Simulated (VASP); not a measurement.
Crystal: NbAs.

```
CELL_PARAMETERS angstrom
-1.72585 1.72585 5.84000
1.72585 -1.72585 5.84000
1.72585 1.72585 -5.84000
ATOMIC_POSITIONS crystal
Nb 0.50000 0.00000 0.50000
Nb 0.75000 0.75000 0.00000
As 0.91600 0.41600 0.50000
As 0.16600 0.16600 0.00000
```

Base run:

```yaml
Program: VASP 6.6.1
Functional: PBEsol
Potentials_or_basis: VASP PAW PBE potentials, release 64 (Nb_sv, As)
Cutoff: 520 eV
k_mesh: 11 × 11 × 11
Occupations: fermi-dirac, width 0.05 eV
Spin: no spin polarisation
```

Its results: band gap on the k mesh 0.02 eV (least direct gap 0.07 eV); pressure -2.2 GPa; largest force 0.290 eV/Å.

Question: The run is repeated on the same cell with these changes: further incar settings from ALGO = Normal; EDIFF = 1e-06; NBANDS = 26 to ALGO = Normal; EDIFF = 1e-07; NBANDS = 26; hubbard terms from none to Nb d U = 4.0 eV. What comes out?

Answer: Band gap on the k mesh zero (bands 18 and 19 overlap by 0.03 eV); pressure 3.0 GPa; largest force 0.301 eV/Å.

Caveats: the PAW data sets were made with another functional, which shifts forces and pressure a little; the smearing spreads over this small gap (at least some runs); U without spin polarisation on a metal has little footing (at least some runs); the U is typed as a test and isn't derived for this compound (at least some runs).

A k mesh can miss the band edges.

Wall time of the runs with 4 atoms in the input: PBEsol single point, 3.2 min on one MPI rank of Intel Xeon 6975P-C (Granite Rapids); PBEsol+U single point, 7.8 min on one MPI rank of Intel Xeon Platinum 8488C (Sapphire Rapids). Launch command: `mpirun -np 1 vasp_std > vasp.out`. Each time covers all that its run computed. The hosts were shared, so the times are rough.
